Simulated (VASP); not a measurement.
# NaAl15HN16 (a cell with a defect) in VASP: a series of runs

Aim: see how the results for NaAl15HN16 (a cell with a defect) move with the level of theory and the settings. Levels: PBE, r2SCAN. Tasks: single point.

All numbers are computed with VASP 6.6.1; they aren't measurements. Logs are shortened: lines on timing, memory, paths and dates and some standing lists are left out, and cuts for length are marked.

### Step 1. The cell of the first run

The cell holds a defect, 33 atoms: a = 6.260 Å, b = 6.260 Å, c = 10.035 Å, α = 90.00°, β = 90.00°, γ = 120.00°.

### Step 2. Single point, PBE

INCAR

```
PREC = Accurate ; ENCUT = 520
EDIFF = 1E-6 ; ISMEAR = -1
SIGMA = 0.01 ; LREAL = Auto
LASPH = T ; NELM = 120
ALGO = Normal ; ISIF = 2
LWAVE = F ; LCHARG = T
GGA = PE ; LELF = T
LVHAR = T ; NBANDS = 88
NELECT = 132.0 ; GGA_COMPAT = F
```

KPOINTS

```
regular mesh
0
Gamma
  1 1 1
```

POSCAR

```
NaAl15HN16
1.0
    6.2595139128      0.0000000578      0.0000000000
   -3.1297570064      5.4208980350      0.0000000000
    0.0000000000      0.0000000000     10.0348065929
Al Na N H
15 1 16 1
Direct
    0.3300013866      0.1732531174      0.2380130847
    0.3343996234      0.1694059211      0.7544682452
    0.1622957826      0.3396657255      0.9987554404
    0.3384726490      0.6772769698      0.2445174903
    0.1626450166      0.8284440138      0.5070252468
    0.3366779511      0.6753292766      0.7538238991
    0.1620943286      0.8359450246      0.9997754206
    0.8237416324      0.1635716344      0.2442884032
    0.6758515642      0.3417149924      0.5070320808
    0.8285770588      0.1672238024      0.7545466921
    0.6658437183      0.3401166108      1.0001743068
    0.8341435132      0.6687089544      0.2485192010
    0.6759796897      0.8282176401      0.5074384570
    0.8338016417      0.6697397941      0.7543854906
    0.6666400706      0.8354721636      0.9997937561
    0.1681578998      0.3325017744      0.4924273161
    0.3561946808      0.1481230252      0.4268811152
    0.1623147869      0.3388880800      0.1933525365
    0.3288040286      0.1723955092      0.9441800817
    0.1664354832      0.3375913761      0.7129823226
    0.3688051492      0.7204259739      0.4327679127
    0.1662679670      0.8364294318      0.1873131450
    0.3315536156      0.6741640947      0.9430094849
    0.1680718320      0.8371521683      0.6930579326
    0.7805358361      0.1334654877      0.4319047553
    0.6661141784      0.3372056146      0.1875217090
    0.8273206588      0.1705299105      0.9437155859
    0.6670972208      0.3357641136      0.6930650511
    0.8388136781      0.6655770483      0.4406793227
    0.6694562809      0.8318651665      0.1868081599
    0.8309510143      0.6711212924      0.9404427726
    0.6693525815      0.8346438654      0.6944591802
    0.4488837439      0.0577057663      0.3954589573
```

Potentials or basis: VASP PAW PBE potentials, release 64 (Al, Na_pv, N, H).

Run with:

```bash
$ cat potpaw_PBE.64/Al/POTCAR potpaw_PBE.64/Na_pv/POTCAR potpaw_PBE.64/N/POTCAR potpaw_PBE.64/H/POTCAR > POTCAR
$ mpirun -np 1 vasp_gam > vasp.out
```

OUTCAR:

```text
PREC = Accurate
   ENCUT = 520
   EDIFF = 1E-6
   ISMEAR = -1
   LREAL = Auto
   LASPH = T
   NELM = 120
   ISIF = 2
   GGA = PE
   NELECT = 132.0

 ion  position               nearest neighbor table
   1  0.330  0.173  0.238-  18 1.86  26 1.89  22 1.90  17 1.92  33 2.03  11 3.00   3 3.01   7 3.01
                             8 3.12   4 3.13  12 3.13   4 3.13  12 3.13   8 3.14   5 3.28   9 3.29
   2  0.334  0.169  0.754-  20 1.87  24 1.90  19 1.90  28 1.91  11 3.05   7 3.05   3 3.07   5 3.10
                             9 3.10   6 3.10  10 3.10  14 3.13  14 3.13  10 3.16   6 3.16
   3  0.162  0.340  0.999-  19 1.89  23 1.90  27 1.90  18 1.95   1 3.01  10 3.05   6 3.06   4 3.07
                             8 3.07   2 3.07   7 3.11  11 3.11  15 3.13  15 3.13  11 3.15   7 3.15
   4  0.338  0.677  0.245-  22 1.89  30 1.89  21 1.90  18 1.91  15 3.03   8 3.04   7 3.06   3 3.07
                             1 3.13  12 3.13  12 3.13   1 3.13   5 3.18  13 3.21   8 3.22
   5  0.163  0.828  0.507-  24 1.87  29 1.88  21 1.88  17 1.92  33 1.99  13 3.05   6 3.05   9 3.05
                            14 3.06   2 3.10  12 3.15   4 3.18   9 3.21  13 3.21   1 3.28
   6  0.337  0.675  0.754-  20 1.88  24 1.89  23 1.90  32 1.90   5 3.05  15 3.05   3 3.06   7 3.07
                            10 3.08  13 3.08   2 3.10  14 3.13  14 3.13   2 3.16  10 3.18
   7  0.162  0.836  1.000-  22 1.88  23 1.88  31 1.89  19 1.91   1 3.01  14 3.04   2 3.05   4 3.06
                            12 3.06   6 3.07  15 3.10  11 3.10   3 3.11   3 3.15  11 3.15  15 3.16
   8  0.824  0.164  0.244-  26 1.88  30 1.89  25 1.90  18 1.91  15 3.03   4 3.04  11 3.05   3 3.07
                             1 3.12  12 3.13  12 3.13   1 3.14   9 3.18  13 3.21   4 3.22
   9  0.676  0.342  0.507-  28 1.87  29 1.88  25 1.88  17 1.92  33 1.98  13 3.04   5 3.05  10 3.05
                            14 3.05   2 3.10  12 3.14   8 3.18   5 3.21  13 3.21   1 3.29
  10  0.829  0.167  0.755-  20 1.88  28 1.89  27 1.90  32 1.90   3 3.05  15 3.05   9 3.05  11 3.06
                             6 3.08  13 3.09   2 3.10  14 3.13  14 3.13   2 3.16   6 3.18
  11  0.666  0.340  0.000-  26 1.88  27 1.88  31 1.89  19 1.91   1 3.00  14 3.05   8 3.05   2 3.05
                            12 3.06  10 3.06  15 3.10   7 3.10   3 3.11   3 3.15   7 3.15  15 3.16
  12  0.834  0.669  0.249-  30 1.88  26 1.90  22 1.90  29 1.93  11 3.06   7 3.06  15 3.08  13 3.12
                             4 3.13   8 3.13   1 3.13   4 3.13   8 3.13   1 3.13   9 3.14   5 3.15
  13  0.676  0.828  0.507-  25 1.84  21 1.85  32 1.88  29 1.89  14 3.01   9 3.04   5 3.05   6 3.08
                            10 3.09  12 3.12   8 3.21   4 3.21   5 3.21   9 3.21
  14  0.834  0.670  0.754-  31 1.87  32 1.88  28 1.91  24 1.91  13 3.01   7 3.04  11 3.05  15 3.05
                             9 3.05   5 3.06   2 3.13  10 3.13   6 3.13   6 3.13  10 3.13   2 3.13
  15  0.667  0.835  1.000-  30 1.88  31 1.88  27 1.90  23 1.90   8 3.03   4 3.03  10 3.05   6 3.05
                            14 3.05  12 3.08  11 3.10   7 3.10   3 3.13   3 3.13   7 3.16  11 3.16
  16  0.168  0.333  0.492-  17 2.12  21 2.19  25 2.19  20 2.21
  17  0.356  0.148  0.427-  33 1.04   1 1.92   9 1.92   5 1.92  16 2.12
  18  0.162  0.339  0.193-   1 1.86   4 1.91   8 1.91   3 1.95
  19  0.329  0.172  0.944-   3 1.89   2 1.90   7 1.91  11 1.91
  20  0.166  0.338  0.713-   2 1.87   6 1.88  10 1.88  16 2.21
  21  0.369  0.720  0.433-  13 1.85   5 1.88   4 1.90  16 2.19
  22  0.166  0.836  0.187-   7 1.88   4 1.89   1 1.90  12 1.90
  23  0.332  0.674  0.943-   7 1.88   3 1.90   6 1.90  15 1.90
[... 8 lines left out ...]
  32  0.669  0.835  0.694-  13 1.88  14 1.88   6 1.90  10 1.90
  33  0.449  0.058  0.395-  17 1.04   9 1.98   5 1.99   1 2.03

  LATTYP: Found a hexagonal cell.
 ALAT       =     6.2595139128
 C/A-ratio  =     1.6031287306

  Lattice vectors:

 A1 = (   6.2595139128,   0.0000000578,   0.0000000000)
 A2 = (  -3.1297570064,   5.4208980350,   0.0000000000)
 A3 = (   0.0000000000,   0.0000000000,  10.0348065929)

Analysis of symmetry for initial positions (statically):
=====================================================================
 Subroutine PRICEL returns:
 Original cell was already a primitive cell.

 Routine SETGRP: Setting up the symmetry group for a
 hexagonal supercell.

 Subroutine GETGRP returns: Found  1 space group operations
 (whereof  1 operations were pure point group operations)
 out of a pool of 24 trial point group operations.

The static configuration has the point symmetry C_1 .

Analysis of symmetry for dynamics (positions and initial velocities):
=====================================================================
 Subroutine PRICEL returns:
 Original cell was already a primitive cell.

 Routine SETGRP: Setting up the symmetry group for a
 hexagonal supercell.

 Subroutine GETGRP returns: Found  1 space group operations
 (whereof  1 operations were pure point group operations)
 out of a pool of 24 trial point group operations.

The dynamic configuration has the point symmetry C_1 .

 Subroutine INISYM returns: Found  1 space group operations
 (whereof  1 operations are pure point group operations),
[... 98 lines left out ...]
     0.159756813  0.092235641  0.000000000     1.000000000 -0.000000000  0.000000000
    -0.000000002  0.184471279  0.000000000     0.000000000  1.000000000  0.000000000
     0.000000000  0.000000000  0.099653141     0.000000000  0.000000000  1.000000000

  Length of vectors
     0.184471279  0.184471279  0.099653141

  Shift w.r.t. Gamma in fractional coordinates (k-lattice)
     0.000000000  0.000000000  0.000000000

 Subroutine IBZKPT returns following result:
 ===========================================

 Found      1 irreducible k-points:

 Following reciprocal coordinates:
            Coordinates               Weight
  0.000000  0.000000  0.000000      1.000000
   k-points           NKPTS =      1   k-points in BZ     NKDIM =      1   number of bands    NBANDS=     88
   number of dos      NEDOS =    301   number of ions     NIONS =     33
   total plane-waves  NPLWV = 184320
   dimension x,y,z NGX =    48 NGY =   48 NGZ =   80
   dimension x,y,z NGXF=    96 NGYF=   96 NGZF=  160
   ions per type =              15   1  16   1
   NGX,Y,Z   is equivalent  to a cutoff of  12.75, 12.75, 13.25 a.u.
   NGXF,Y,Z  is equivalent  to a cutoff of  25.50, 25.50, 26.51 a.u.
 SYSTEM =  unknown system
   PREC   = accura    normal or accurate (medium, high low for compatibility)
   ISTART =      0    job   : 0-new  1-cont  2-samecut
   ICHARG =      2    charge: 1-file 2-atom 10-const
   ISPIN  =      1    spin polarized calculation?
   LNONCOLLINEAR =      F non collinear calculations
   LSORBIT =      F    spin-orbit coupling
   LASPH  =      T    aspherical Exc in radial PAW
   ENCUT  =  520.0 eV  38.22 Ry    6.18 a.u.  11.64 11.64 18.66*2*pi/ulx,y,z
   NELM   =    120;   NELMIN=  2; NELMDL= -5     # of ELM steps
   EDIFF  = 0.1E-05   stopping-criterion for ELM
   LREAL  =      T    real-space projection
   EDIFFG = 0.1E-04   stopping-criterion for IOM
   NSW    =      0    number of steps for IOM
   IBRION =     -1    ionic relax: 0-MD 1-quasi-New 2-CG
   NFREE  =      0    steps in history (QN), initial steepest desc. (CG)
   ISIF   =      2    stress and relaxation
   ISYM   =      2    0-nonsym 1-usesym 2-fastsym
   POTIM  = 0.5000    time-step for ionic-motion
   TEBEG  =    0.0;   TEEND  =   0.0 temperature during run
   PSTRESS=    0.0 pullay stress
   NELECT =     132.0000    total number of electrons
   NUPDOWN=      -1.0000    fix difference up-down
   EMIN   =  10.00;   EMAX   =-10.00  energy-range for DOS
   EFERMI =   0.00;   METHOD = LEGACY
   ISMEAR =    -1;   SIGMA  =   0.01  broadening in eV -4-tet -1-fermi 0-gaus
   EFERMI_NEDOS =   21; number of points for ismear=-14 and -15
   IALGO  =     38    algorithm
   IMIX   =      4    mixing-type and parameters
     AMIX     =   0.40;   BMIX     =  1.00
     AMIX_MAG =   1.60;   BMIX_MAG =  1.00
  volume/ion in A,a.u.               =      10.32        69.63
  Fermi-wavevector in a.u.,A,eV,Ry     =   1.193693  2.255752 19.386971  1.424902
  Thomas-Fermi vector in A             =   2.329701
   LORBIT       =      0    0 simple, 1 ext, 2 COOP (PROOUT), +10 PAW based schemes
   GGA     = PE    functional components
   LHFCALC =     F    Hartree Fock is set to
   AEXX    =    0.0000 exact exchange contribution
   IVDW    =     0    specifies the selected vdW correction
   LEPSILON=     F    determine dielectric tensor
   LRPA    =     F    only Hartree local field effects (RPA)
 non-spin polarized calculation
  energy-cutoff  :      520.00
  volume of cell :      340.50
 maximum number of plane-waves:      4582
 NGX is ok and might be reduce to    48

 number of electron     132.0000009 magnetization

 Free energy of the ion-electron system (eV)
  ---------------------------------------------------
  ext. energy  EPLUGINS =         0.00000000
  ---------------------------------------------------
  free energy    TOTEN  =      -230.46438610 eV

  energy without entropy =     -230.43897374  energy(sigma->0) =     -230.45167992

 E-fermi :   6.0868     XC(G=0): -10.7143

 val. band max:        6.0798165260   @ k =   0.0000   0.0000   0.0000
 cond. band min:       6.0938352773   @ k =   0.0000   0.0000   0.0000
 fundamental gap:      0.0140187513
 Fermi energy:         6.0868259017

 k-point     1 :       0.0000    0.0000    0.0000
  band No.  band energies     occupation
      1     -15.7121      2.00000
      2     -15.7060      2.00000
      3     -15.6432      2.00000
      4     -10.0814      2.00000
      5      -8.8234      2.00000
      6      -8.2624      2.00000
[... 70 lines left out ...]
     77      11.6836      0.00000
     78      11.7326      0.00000
 [bands above 78 left out]

------------------------ aborting loop because EDIFF is reached ----------------------------------------

  FORCE on cell =-STRESS in cart. coord.  units (eV):
  Direction    XX          YY          ZZ          XY          YZ          ZX
  --------------------------------------------------------------------------------------
  -------------------------------------------------------------------------------------
  Total       13.4111306     10.6391454     -9.0166316     -2.4043199     -0.6510223      1.3476348
  in kB       63.1037427     50.0606486    -42.4261918    -11.3131092     -3.0632722      6.3410613
  external PRESSURE =      23.5793998 kB  Pullay stress =       0.0000000 kB

 VOLUME and BASIS-vectors are now :
 -----------------------------------------------------------------------------
  energy-cutoff  :      520.00
  volume of cell :      340.50
      direct lattice vectors                 reciprocal lattice vectors
     6.259513913  0.000000058  0.000000000     0.159756813  0.092235641  0.000000000
    -3.129757006  5.420898035  0.000000000    -0.000000002  0.184471279  0.000000000
     0.000000000  0.000000000 10.034806593     0.000000000  0.000000000  0.099653141

 POSITION                                       TOTAL-FORCE (eV/Angst)
 -----------------------------------------------------------------------------------
      1.52341      0.93919      2.38842         0.068919     -0.108207     -0.722911
      1.56298      0.91833      7.57094        -0.434674      0.258577     -0.290837
     -0.04718      1.84129     10.02232        -0.009249      0.006615     -0.767245
     -0.00104      3.67145      2.45369        -0.063554     -0.145426     -0.670476
     -1.57475      4.49091      5.08790        -0.037744      0.025308     -0.110396
     -0.00618      3.66089      7.56448         0.058727     -0.716030     -0.280081
[... 25 lines left out ...]
      1.57759      4.52452      6.96876        -0.121766      0.082698      0.110709
      2.62919      0.31282      3.96835        -0.487617      0.259917      0.099226
 -----------------------------------------------------------------------------------
    total drift:                               -0.016274      0.017477      0.003250

  FREE ENERGIE OF THE ION-ELECTRON SYSTEM (eV)
  ---------------------------------------------------
  free  energy   TOTEN  =      -230.4643860986 eV

  energy  without entropy=     -230.4389737376  energy(sigma->0) =     -230.45167992
```

Wall time 2 min (1 thread of Intel Xeon (Emerald Rapids), shared host); peak memory 0.43 GiB.

Results:

| Item | Value |
| --- | --- |
| Free energy | -230.4644 eV |
| Largest force | 1.318 eV/Å |

Forces on the atoms (eV/Å):
```
Al   0.069 -0.108 -0.723
Al  -0.435  0.259 -0.291
Al  -0.009  0.007 -0.767
Al  -0.064 -0.145 -0.670
Al  -0.038  0.025 -0.110
Al   0.059 -0.716 -0.280
Al   0.090  0.204 -0.585
Al   0.153  0.091 -0.696
Al  -0.071  0.011 -0.094
Al   0.637  0.289 -0.325
Al  -0.159 -0.161 -0.635
Al   0.183 -0.067 -0.709
Al   0.053 -0.104  0.047
Al   0.121 -0.060 -0.434
Al  -0.298  0.139 -0.656
Na  -0.081  0.053 -0.079
N    0.903 -0.526 -0.332
N   -0.146  0.101  0.546
N    0.294 -0.113  0.698
N   -0.090  0.037  1.315
N   -0.308  0.026  0.109
N   -0.167  0.178  0.591
N    0.193  0.030  0.656
N   -0.080  0.088  0.152
N   -0.139  0.302  0.091
N   -0.226  0.040  0.560
N    0.105 -0.162  0.619
N   -0.137  0.008  0.159
N    0.127 -0.061  0.708
N   -0.152  0.114  0.493
N    0.224 -0.121  0.435
N   -0.122  0.083  0.111
H   -0.488  0.260  0.099
```

Caveat: the k points lie up to 1.16 Å⁻¹ apart, too coarse for converged energies, forces and pressures; the cell carries a net charge on a neutralising background, which shifts energy and pressure; the cell is charged against a uniform background, so pressure and absolute levels hang on convention.

[end of part 1 of 2]
